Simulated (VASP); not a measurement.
# TiRh3 (Pm-3m) in VASP: further runs

The runs below take TiRh3 through single point, relaxation of cell and atoms, with LDA.

All numbers are computed with VASP 6.6.1; they aren't measurements. Logs are shortened: lines on timing, memory, paths and dates and some standing lists are left out, and cuts for length are marked.

**1. The cell of the first run**

The structure is cubic, space group Pm-3m (No. 221). The conventional cell has a = 3.770 Å, b = 3.770 Å, c = 3.770 Å, α = 90.00°, β = 90.00°, γ = 90.00°. Within 3.5 Å of Ti (site symmetry m-3m) lie 12 Rh at 2.67 Å. Within 3.5 Å of Rh (site symmetry 4/mmm) lie 4 Ti at 2.67 Å and 8 Rh at 2.67 Å.

**2. Single point, LDA**

INCAR

```
  PREC = Accurate
  ENCUT = 500
  EDIFF = 1E-6
  ISMEAR = 0
  SIGMA = 0.05
  LREAL = F
  LASPH = T
  NELM = 120
  ALGO = Normal
  ISIF = 2
  LWAVE = F
  LCHARG = T
  GGA = CA
  LELF = T
  LVHAR = T
  NBANDS = 36
  GGA_COMPAT = F
```

KPOINTS

```
regular mesh
0
Gamma
  5 5 5
```

POSCAR

```
TiRh3
1.0
    3.7700061187      0.0000000000      0.0000000000
    0.0000000000      3.7700061187      0.0000000000
    0.0000000000      0.0000000000      3.7700061187
Ti Rh
1 3
Direct
    0.0000000000      0.0000000000      0.0000000000
    0.0000000000      0.5000000000      0.5000000000
    0.5000000000      0.0000000000      0.5000000000
    0.5000000000      0.5000000000      0.0000000000
```

Potentials or basis: VASP PAW LDA potentials, release 64 (Ti_sv, Rh_pv).

Run with:

```console
$ cat potpaw_LDA.64/Ti_sv/POTCAR potpaw_LDA.64/Rh_pv/POTCAR > POTCAR
$ mpirun -np 1 vasp_std > vasp.out
```

OUTCAR:

```text
PREC = Accurate
   ENCUT = 500
   EDIFF = 1E-6
   ISMEAR = 0
   LREAL = F
   LASPH = T
   NELM = 120
   ISIF = 2
   GGA = CA

 ion  position               nearest neighbor table
   1  0.000  0.000  0.000-   2 2.67   3 2.67   4 2.67   2 2.67   3 2.67   2 2.67   4 2.67   2 2.67
                             3 2.67   4 2.67   3 2.67   4 2.67
   2  0.000  0.500  0.500-   1 2.67   3 2.67   4 2.67   1 2.67   4 2.67   1 2.67   3 2.67   1 2.67
                             3 2.67   4 2.67   4 2.67   3 2.67
   3  0.500  0.000  0.500-   1 2.67   2 2.67   4 2.67   1 2.67   4 2.67   2 2.67   4 2.67   4 2.67
                             1 2.67   2 2.67   1 2.67   2 2.67
   4  0.500  0.500  0.000-   1 2.67   2 2.67   3 2.67   2 2.67   3 2.67   1 2.67   3 2.67   3 2.67
                             1 2.67   2 2.67   2 2.67   1 2.67

  LATTYP: Found a simple cubic cell.
 ALAT       =     3.7700061187

  Lattice vectors:

 A1 = (   3.7700061187,   0.0000000000,   0.0000000000)
 A2 = (   0.0000000000,   3.7700061187,   0.0000000000)
 A3 = (   0.0000000000,   0.0000000000,   3.7700061187)

Analysis of symmetry for initial positions (statically):
=====================================================================
 Subroutine PRICEL returns:
 Original cell was already a primitive cell.

 Routine SETGRP: Setting up the symmetry group for a
 simple cubic supercell.

 Subroutine GETGRP returns: Found 48 space group operations
 (whereof 48 operations were pure point group operations)
 out of a pool of 48 trial point group operations.

The static configuration has the point symmetry O_h .

Analysis of symmetry for dynamics (positions and initial velocities):
=====================================================================
 Subroutine PRICEL returns:
 Original cell was already a primitive cell.

 Routine SETGRP: Setting up the symmetry group for a
 simple cubic supercell.

 Subroutine GETGRP returns: Found 48 space group operations
 (whereof 48 operations were pure point group operations)
 out of a pool of 48 trial point group operations.

The dynamic configuration has the point symmetry O_h .

 Subroutine INISYM returns: Found 48 space group operations
 (whereof 48 operations are pure point group operations),
 and found     1 'primitive' translations

----------------------------------------------------------------------------------------

                                     Primitive cell

  volume of cell :      53.5829

  direct lattice vectors                    reciprocal lattice vectors
     3.770006119  0.000000000  0.000000000     0.265251559  0.000000000  0.000000000
     0.000000000  3.770006119  0.000000000     0.000000000  0.265251559  0.000000000
     0.000000000  0.000000000  3.770006119     0.000000000  0.000000000  0.265251559

  length of vectors
     3.770006119  3.770006119  3.770006119     0.265251559  0.265251559  0.265251559

  position of ions in fractional coordinates (direct lattice)
     0.000000000  0.000000000  0.000000000
     0.000000000  0.500000000  0.500000000
     0.500000000  0.000000000  0.500000000
     0.500000000  0.500000000  0.000000000

  ion indices of the primitive-cell ions
   primitive index   ion index
                 1           1
                 2           2
                 3           3
                 4           4

----------------------------------------------------------------------------------------

 KPOINTS: regular mesh

Automatic generation of k-mesh.
 Grid dimensions read from file:
 generate k-points for:    5    5    5

 Generating k-lattice:

  Cartesian coordinates                     Fractional coordinates (reciprocal lattice)
     0.053050312  0.000000000  0.000000000     0.200000000  0.000000000  0.000000000
     0.000000000  0.053050312  0.000000000     0.000000000  0.200000000  0.000000000
     0.000000000  0.000000000  0.053050312     0.000000000  0.000000000  0.200000000

  Length of vectors
     0.053050312  0.053050312  0.053050312

  Shift w.r.t. Gamma in fractional coordinates (k-lattice)
     0.000000000  0.000000000  0.000000000

 Subroutine IBZKPT returns following result:
 ===========================================

 Found     10 irreducible k-points:

 Following reciprocal coordinates:
            Coordinates               Weight
  0.000000  0.000000  0.000000      1.000000
  0.200000  0.000000  0.000000      6.000000
  0.400000  0.000000  0.000000      6.000000
  0.200000  0.200000  0.000000     12.000000
  0.400000  0.200000  0.000000     24.000000
  0.400000  0.400000  0.000000     12.000000
  0.200000  0.200000  0.200000      8.000000
  0.400000  0.200000  0.200000     24.000000
  0.400000  0.400000  0.200000     24.000000
  0.400000  0.400000  0.400000      8.000000
   k-points           NKPTS =     10   k-points in BZ     NKDIM =     10   number of bands    NBANDS=     36
   number of dos      NEDOS =    301   number of ions     NIONS =      4
   total plane-waves  NPLWV =  21952
   dimension x,y,z NGX =    28 NGY =   28 NGZ =   28
   dimension x,y,z NGXF=    56 NGYF=   56 NGZF=   56
   ions per type =               1   3
   NGX,Y,Z   is equivalent  to a cutoff of  12.35, 12.35, 12.35 a.u.
   NGXF,Y,Z  is equivalent  to a cutoff of  24.69, 24.69, 24.69 a.u.
 SYSTEM =  unknown system
   PREC   = accura    normal or accurate (medium, high low for compatibility)
   ISTART =      0    job   : 0-new  1-cont  2-samecut
   ICHARG =      2    charge: 1-file 2-atom 10-const
   ISPIN  =      1    spin polarized calculation?
   LNONCOLLINEAR =      F non collinear calculations
   LSORBIT =      F    spin-orbit coupling
   LASPH  =      T    aspherical Exc in radial PAW
   ENCUT  =  500.0 eV  36.75 Ry    6.06 a.u.   6.87  6.87  6.87*2*pi/ulx,y,z
   NELM   =    120;   NELMIN=  2; NELMDL= -5     # of ELM steps
   EDIFF  = 0.1E-05   stopping-criterion for ELM
   LREAL  =      F    real-space projection
   EDIFFG = 0.1E-04   stopping-criterion for IOM
   NSW    =      0    number of steps for IOM
   IBRION =     -1    ionic relax: 0-MD 1-quasi-New 2-CG
   NFREE  =      0    steps in history (QN), initial steepest desc. (CG)
   ISIF   =      2    stress and relaxation
   ISYM   =      2    0-nonsym 1-usesym 2-fastsym
   POTIM  = 0.5000    time-step for ionic-motion
   TEBEG  =    0.0;   TEEND  =   0.0 temperature during run
   PSTRESS=    0.0 pullay stress
   NELECT =      57.0000    total number of electrons
   NUPDOWN=      -1.0000    fix difference up-down
   EMIN   =  10.00;   EMAX   =-10.00  energy-range for DOS
   EFERMI =   0.00;   METHOD = LEGACY
   ISMEAR =     0;   SIGMA  =   0.05  broadening in eV -4-tet -1-fermi 0-gaus
   EFERMI_NEDOS =   21; number of points for ismear=-14 and -15
   IALGO  =     38    algorithm
   IMIX   =      4    mixing-type and parameters
     AMIX     =   0.40;   BMIX     =  1.00
     AMIX_MAG =   1.60;   BMIX_MAG =  1.00
  volume/ion in A,a.u.               =      13.40        90.40
  Fermi-wavevector in a.u.,A,eV,Ry     =   1.671184  3.158081 37.999134  2.792858
  Thomas-Fermi vector in A             =   2.756551
   LORBIT       =      0    0 simple, 1 ext, 2 COOP (PROOUT), +10 PAW based schemes
   GGA     = CA    functional components
   LHFCALC =     F    Hartree Fock is set to
   AEXX    =    0.0000 exact exchange contribution
   IVDW    =     0    specifies the selected vdW correction
   LEPSILON=     F    determine dielectric tensor
   LRPA    =     F    only Hartree local field effects (RPA)
 non-spin polarized calculation
 Gauss-broadening in eV      SIGMA  =   0.05
  energy-cutoff  :      500.00
  volume of cell :       53.58
 maximum number of plane-waves:      1374
 NGX is ok and might be reduce to    28

 number of electron      57.0000023 magnetization

 Free energy of the ion-electron system (eV)
  ---------------------------------------------------
  ext. energy  EPLUGINS =         0.00000000
  ---------------------------------------------------
  free energy    TOTEN  =       -37.22469959 eV

  energy without entropy =      -37.21713996  energy(sigma->0) =      -37.22091977

 E-fermi :  11.6773     XC(G=0): -14.1650

 val. band max:       11.6688715591   @ k =   0.4000   0.2000   0.0000
 cond. band min:      11.7689424254   @ k =   0.4000   0.0000   0.0000
 fundamental gap:      0.1000708663
 Fermi energy:        11.6772696691

 k-point     1 :       0.0000    0.0000    0.0000
  band No.  band energies     occupation
      1     -44.4601      2.00000
      2     -34.7793      2.00000
      3     -34.7793      2.00000
      4     -34.7793      2.00000
      5     -34.4579      2.00000
      6     -34.4579      2.00000
[... 28 lines left out ...]
     35      15.4457      0.00000
     36      15.4457      0.00000

 k-point     2 :       0.2000    0.0000    0.0000
  band No.  band energies     occupation
      1     -44.4608      2.00000
      2     -34.7494      2.00000
      3     -34.7494      2.00000
      4     -34.7295      2.00000
      5     -34.4678      2.00000
      6     -34.4678      2.00000
[... 28 lines left out ...]
     35      15.1771      0.00000
     36      17.7907      0.00000

 k-point     3 :       0.4000    0.0000    0.0000
  band No.  band energies     occupation
      1     -44.4617      2.00000
      2     -34.6864      2.00000
      3     -34.6864      2.00000
      4     -34.6020      2.00000
      5     -34.4982      2.00000
      6     -34.4982      2.00000
[... 28 lines left out ...]
     35      15.1557      0.00000
     36      20.6323      0.00000

 k-point     4 :       0.2000    0.2000    0.0000
  band No.  band energies     occupation
      1     -44.4610      2.00000
      2     -34.7598      2.00000
      3     -34.7186      2.00000
      4     -34.6602      2.00000
      5     -34.5221      2.00000
      6     -34.4741      2.00000
[... 28 lines left out ...]
     35      15.8215      0.00000
     36      16.6080      0.00000

 k-point     5 :       0.4000    0.2000    0.0000
  band No.  band energies     occupation
      1     -44.4614      2.00000
      2     -34.7111      2.00000
      3     -34.6521      2.00000
      4     -34.6181      2.00000
      5     -34.5463      2.00000
      6     -34.4978      2.00000
[... 28 lines left out ...]
     35      14.4659      0.00000
     36      18.4576      0.00000

 k-point     6 :       0.4000    0.4000    0.0000
  band No.  band energies     occupation
      1     -44.4609      2.00000
      2     -34.7312      2.00000
      3     -34.6800      2.00000
      4     -34.5698      2.00000
      5     -34.5296      2.00000
      6     -34.5002      2.00000
[... 28 lines left out ...]
     35      15.3609      0.00000
     36      16.6214      0.00000

 k-point     7 :       0.2000    0.2000    0.2000
  band No.  band energies     occupation
      1     -44.4609      2.00000
      2     -34.7921      2.00000
      3     -34.6531      2.00000
      4     -34.6531      2.00000
      5     -34.4984      2.00000
      6     -34.4984      2.00000
[... 28 lines left out ...]
     35      16.9942      0.00000
     36      16.9942      0.00000

 k-point     8 :       0.4000    0.2000    0.2000
  band No.  band energies     occupation
      1     -44.4608      2.00000
      2     -34.7711      2.00000
      3     -34.6449      2.00000
      4     -34.6417      2.00000
      5     -34.5423      2.00000
      6     -34.5240      2.00000
[... 28 lines left out ...]
     35      14.6617      0.00000
     36      18.6129      0.00000

 k-point     9 :       0.4000    0.4000    0.2000
  band No.  band energies     occupation
      1     -44.4597      2.00000
      2     -34.7988      2.00000
      3     -34.7216      2.00000
      4     -34.6483      2.00000
      5     -34.6310      2.00000
      6     -34.4212      2.00000
[... 28 lines left out ...]
     35      15.2561      0.00000
     36      16.3123      0.00000

 k-point    10 :       0.4000    0.4000    0.4000
  band No.  band energies     occupation
      1     -44.4576      2.00000
      2     -34.8839      2.00000
      3     -34.7308      2.00000
      4     -34.7308      2.00000
      5     -34.7293      2.00000
      6     -34.3030      2.00000
[... 28 lines left out ...]
     35      15.3281      0.00000
     36      15.3288      0.00000

------------------------ aborting loop because EDIFF is reached ----------------------------------------

  FORCE on cell =-STRESS in cart. coord.  units (eV):
  Direction    XX          YY          ZZ          XY          YZ          ZX
  --------------------------------------------------------------------------------------
  -------------------------------------------------------------------------------------
  Total        0.2730416      0.2730416      0.2730416     -0.0000000      0.0000000     -0.0000000
  in kB        8.1641935      8.1641935      8.1641935     -0.0000000      0.0000000     -0.0000000
  external PRESSURE =       8.1641935 kB  Pullay stress =       0.0000000 kB

 VOLUME and BASIS-vectors are now :
 -----------------------------------------------------------------------------
  energy-cutoff  :      500.00
  volume of cell :       53.58
      direct lattice vectors                 reciprocal lattice vectors
     3.770006119  0.000000000  0.000000000     0.265251559  0.000000000  0.000000000
     0.000000000  3.770006119  0.000000000     0.000000000  0.265251559  0.000000000
     0.000000000  0.000000000  3.770006119     0.000000000  0.000000000  0.265251559

 POSITION                                       TOTAL-FORCE (eV/Angst)
 -----------------------------------------------------------------------------------
      0.00000      0.00000      0.00000         0.000000      0.000000      0.000000
      0.00000      1.88500      1.88500         0.000000      0.000000      0.000000
      1.88500      0.00000      1.88500         0.000000      0.000000      0.000000
      1.88500      1.88500      0.00000         0.000000      0.000000      0.000000
 -----------------------------------------------------------------------------------
    total drift:                                0.000000      0.000000      0.000000

  FREE ENERGIE OF THE ION-ELECTRON SYSTEM (eV)
  ---------------------------------------------------
  free  energy   TOTEN  =       -37.2246995853 eV

  energy  without entropy=      -37.2171399620  energy(sigma->0) =      -37.22091977
```

Run time: 25 s. Hardware: 1 thread of Intel Xeon 8481C, shared host; peak memory 0.14 GiB.

What came out:

- Free energy: -37.2247 eV
- Pressure: 0.8 GPa
- Band gap on the k mesh: zero (an odd number of electrons rules out a gap without spin polarisation)

Levels at points of the mesh, in eV from the Fermi level:
```
           k point  band 25  band 26  band 27  band 28  band 29  band 30  band 31  band 32
(0.00, 0.00, 0.00)    -0.20     0.87     1.41     1.41     1.41     2.82     2.82     3.52
```

[end of part 1 of 2]

The gap in the log of VASP goes by the Fermi energy; the results here count the filled bands.